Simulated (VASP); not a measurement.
Write the native input for VASP 6.6.1 that does the following.

* Task: single point
* Functional: r2SCAN
* Potentials or basis: VASP PAW PBE potentials, release 64 (In_d, P)
* Cutoff: 550 eV
* k mesh: 6 × 6 × 6
* Occupations: gaussian, width 0.1 eV
* Spin: no spin polarisation
* Dipole correction: no
* Further INCAR settings: ALGO = Normal; EDIFF = 1e-06; NBANDS = 16

Crystal: InP.

```xyz
2
Lattice="0.0000 2.9305 2.9305 2.9305 0.0000 2.9305 2.9305 2.9305 0.0000" Properties=species:S:1:pos:R:3 pbc="T T T"
In    0.0000    0.0000    0.0000
P     1.4652    1.4652    1.4652
```

These files were run (other wordings do the same):

POSCAR

```
InP
1.0
    0.0000000000      2.9305000000      2.9305000000
    2.9305000000      0.0000000000      2.9305000000
    2.9305000000      2.9305000000      0.0000000000
In P
1 1
Direct
    0.0000000000      0.0000000000      0.0000000000
    0.2500000000      0.2500000000      0.2500000000
```

INCAR.step1

```
SYSTEM = InP
  PREC = Accurate
  ENCUT = 550
  ISMEAR = 0
  SIGMA = 0.1
  LREAL = .FALSE.
  LASPH = .TRUE.
  NELM = 120
  NBANDS = 16
  GGA = PE
  ALGO = Normal
  EDIFF = 1E-5
  LWAVE = .TRUE.
  LCHARG = .FALSE.
  GGA_COMPAT = .FALSE.
```

INCAR.step2

```
SYSTEM = InP
  PREC = Accurate
  ENCUT = 550
  EDIFF = 1E-6
  ISMEAR = 0
  SIGMA = 0.1
  LREAL = .FALSE.
  LASPH = .TRUE.
  NELM = 120
  ALGO = Normal
  ISIF = 2
  LWAVE = .FALSE.
  LCHARG = .FALSE.
  METAGGA = R2SCAN
  LMIXTAU = .TRUE.
  NBANDS = 16
  ISTART = 1
  GGA_COMPAT = .FALSE.
```

KPOINTS

```
Automatic mesh
0
G
  6 6 6
  0 0 0
```

Potentials or basis: VASP PAW PBE potentials, release 64 (In_d, P).

The run is started by

```console
$ cat potpaw_PBE.64/In_d/POTCAR potpaw_PBE.64/P/POTCAR > POTCAR
$ cp INCAR.step1 INCAR
$ mpirun -np 1 vasp_std > vasp.out
$ cp INCAR.step2 INCAR
$ mpirun -np 1 vasp_std > vasp.out
```

Results of the run:

The pressure is 1.6 GPa. The band gap on the k mesh is 1.17 eV.

Caveat: the PAW data sets were made with another functional, which shifts forces and pressure a little; spin-orbit coupling is left out, which moves the levels of the heavy elements.

It took 35 s on 1 thread of Intel Xeon 8481C, with other jobs on the host, peak memory 0.18 GiB.
